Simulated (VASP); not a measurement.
Set up this calculation in VASP 6.6.1, as the native input.

| Item | Value |
| --- | --- |
| Task | single point |
| Functional | PBE |
| Potentials or basis | VASP PAW PBE potentials, release 64 (Si) |
| Cutoff | 520 eV |
| k mesh | 4 × 4 × 1 |
| Occupations | gaussian, width 0.05 eV |
| Spin | collinear spin |
| Starting moments | [0.0, 0.0, 0.0, 0.0, 0.0, 0.0, 0.0, 0.0, 0.0, 0.0, 0.0, 0.0, 0.0, 0.0, 0.0, 0.0, 2.0] μB |
| Dipole correction | yes |
| Further INCAR settings | LREAL = Auto; ALGO = Fast; EDIFF = 1e-07; NBANDS = 52 |

The structure of Si lies in POSCAR:

```
Si
1.0
    7.7021643869      0.0000000000      0.0000000000
    0.0000000000      6.3646811531      0.0000000000
    0.0000000000      0.0000000000     19.7525435111
Si
17
Direct
    0.0000000000      0.9370679262      0.2025055658
    0.5000000000      0.9370679262      0.2025055658
    0.0000000000      0.5629320738      0.2025055658
    0.5000000000      0.5629320738      0.2025055658
    0.2500000000      0.4370679262      0.2587875160
    0.7500000000      0.4370679262      0.2587875160
    0.2500000000      0.0629320738      0.2587875160
    0.7500000000      0.0629320738      0.2587875160
    0.2500000000      0.9333044689      0.3720589473
    0.7500000000      0.9333044689      0.3720589473
    0.2500000000      0.5666955311      0.3720589473
    0.7500000000      0.5666955311      0.3720589473
    0.0000000000      0.4259907554      0.4177964983
    0.5000000000      0.4259907554      0.4177964983
    0.0000000000      0.0740092446      0.4177964983
    0.5000000000      0.0740092446      0.4177964983
    0.1666666667      0.5926574220      0.4990721791
```

These files were run (other wordings do the same):

INCAR

```
SYSTEM = Si
  ALGO = Fast
  DIPOL = 0.5 0.5 0.324
  EDIFF = 1E-7
  ENCUT = 520
  GGA = PE
  IDIPOL = 3
  ISIF = 2
  ISMEAR = 0
  ISPIN = 2
  KPAR = 4
  LASPH = .TRUE.
  LCHARG = .FALSE.
  LDIPOL = .TRUE.
  LORBIT = 11
  LREAL = Auto
  LWAVE = .FALSE.
  MAGMOM = 0 0 0 0 0 0 0 0 0 0 0 0 0 0 0 0 2
  NBANDS = 52
  NELM = 150
  PREC = Accurate
  SIGMA = 0.05
```

KPOINTS

```
k-points
0
G
  4 4 1
  0 0 0
```

Potentials or basis: VASP PAW PBE potentials, release 64 (Si).

Command:

```sh
$ cat potpaw_PBE.64/Si/POTCAR > POTCAR
$ mpirun -np 4 vasp_std > vasp.out
```

It gave:

* Largest force: 1.230 eV/Å
* Band gap on the k mesh: zero (filled and empty bands overlap)
* Net moment: 0.00 μB per cell
* Valence electrons inside the program's atomic spheres: Si 1.63, 1.65, 1.68, 1.69, 1.70, 1.74, 1.67, 1.55 (each value once)

Wall time 16 min on 4 MPI ranks on Oxide Virtual Turin-like Processor (shared host), peak memory 1.6 GiB a rank.
